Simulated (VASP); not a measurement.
# BN: single point with PBE

BN, a slab with vacuum:

```xyz
2
Lattice="2.4690 0.0000 0.0000 -1.2345 2.1382 0.0000 0.0000 0.0000 28.0000" Properties=species:S:1:pos:R:3 pbc="T T T"
B     0.0000    1.4255   14.5000
N     1.2345    0.7127   13.5000
```

* Program: VASP 6.6.1
* Task: single point
* Functional: PBE
* Potentials or basis: VASP PAW PBE potentials, release 64 (B, N)
* Cutoff: 520 eV
* k mesh: 12 × 12 × 1
* Occupations: gaussian, width 0.02 eV
* Spin: no spin polarisation
* Dipole correction: yes
* Further INCAR settings: ALGO = Normal; EDIFF = 1e-06; NBANDS = 11; NELMDL = -8

```json
{"Largest force": "7.307 eV/Å", "Band gap on the k mesh": "zero (bands 4 and 5 overlap by 1.43 eV)"}
```

Forces in eV/Å, atoms in the order of the input:
```
B    0.000  0.000 -7.307
N    0.000  0.000  7.307
```

Levels at points of the mesh, in eV from the Fermi level:
| k point | band 2 | band 3 | band 4 | band 5 | band 6 | band 7 |
| --- | --- | --- | --- | --- | --- | --- |
| (0.00, 0.00, 0.00) | -7.08 | -1.17 | 1.42 | 1.42 | 4.42 | 5.23 |
| (0.50, 0.00, 0.00) | -7.81 | -2.81 | -1.01 | 0.31 | 4.60 | 9.30 |

Wall time 99 s on 1 thread of Intel Xeon 8259CL, on a shared host, peak memory 0.25 GiB.
